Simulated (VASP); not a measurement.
Crystal: LuMgH5.

```
Lu Mg H
1.0
     3.55783    0.00000    0.00000
     0.00000    3.55783    0.00000
     0.00000    0.00000    6.19911
Lu Mg H
1 1 5
Direct
  0.00000 0.00000 0.50000
  0.50000 0.50000 0.00000
  0.00000 0.00000 0.00000
  0.50000 0.00000 0.70479
  0.00000 0.50000 0.70479
  0.50000 0.00000 0.29521
  0.00000 0.50000 0.29521
```

```yaml
Program: VASP 6.6.1
Task: relaxation of cell and atoms
Functional: PBEsol
Potentials_or_basis: VASP PAW PBE potentials, release 64 (Lu, Mg, H)
Cutoff: 600 eV
k_mesh: 6 × 6 × 4
Occupations: fermi-dirac, width 0.03 eV
Spin: no spin polarisation
```

At the start: pressure -10.7 GPa; volume 11.21 Å³/atom.

Q: How do energy, volume and symmetry change on relaxing?

A: Over 12 steps the energy falls by 219.2 meV/atom and the volume is 8.17 Å³/atom (-27.1 %); space group P4/mmm (No. 123, to 0.1 Å) before and after.

The path:
```csv
step,energy change (eV),largest force (eV/Å),pressure (GPa),volume (Å³)
1,0.0000,0.0018,-10.70,78.47
2,-0.5043,0.2994,-7.13,70.26
3,-0.7840,0.7060,0.74,61.19
4,-1.0462,0.6436,1.37,59.16
5,-1.4037,0.3173,8.57,52.73
6,-1.4981,0.1923,-0.50,57.32
7,-1.5151,0.0554,1.62,55.94
8,-1.5319,0.0152,0.96,56.76
9,-1.5336,0.0150,-0.04,57.41
10,-1.5340,0.0107,-0.23,57.30
11,-1.5338,0.0015,0.11,57.03
12,-1.5341,0.0057,-0.11,57.19
```

Final structure:
```xyz
7
Lattice="3.5013 0.0000 0.0000 0.0000 3.5013 0.0000 0.0000 0.0000 4.6655" Properties=species:S:1:pos:R:3 pbc="T T T"
Lu    0.0000    0.0000    2.3328
Mg    1.7506    1.7506    0.0000
H     0.0000    0.0000    0.0000
H     1.7506    0.0000    3.4691
H     0.0000    1.7506    3.4691
H     1.7506    0.0000    1.1965
H     0.0000    1.7506    1.1965
```

Caveat: the volume moved by over 15 % at a fixed basis, so the end points are rough; the PAW data sets were made with another functional, which shifts forces and pressure a little.

The PBEsol cell relaxation behind this (7 atoms in its input) took 13 min of wall time on one MPI rank of AMD EPYC 7R43 (Zen 3). Launch command: `mpirun -np 1 vasp_std > vasp.out`. The host was shared with other jobs.
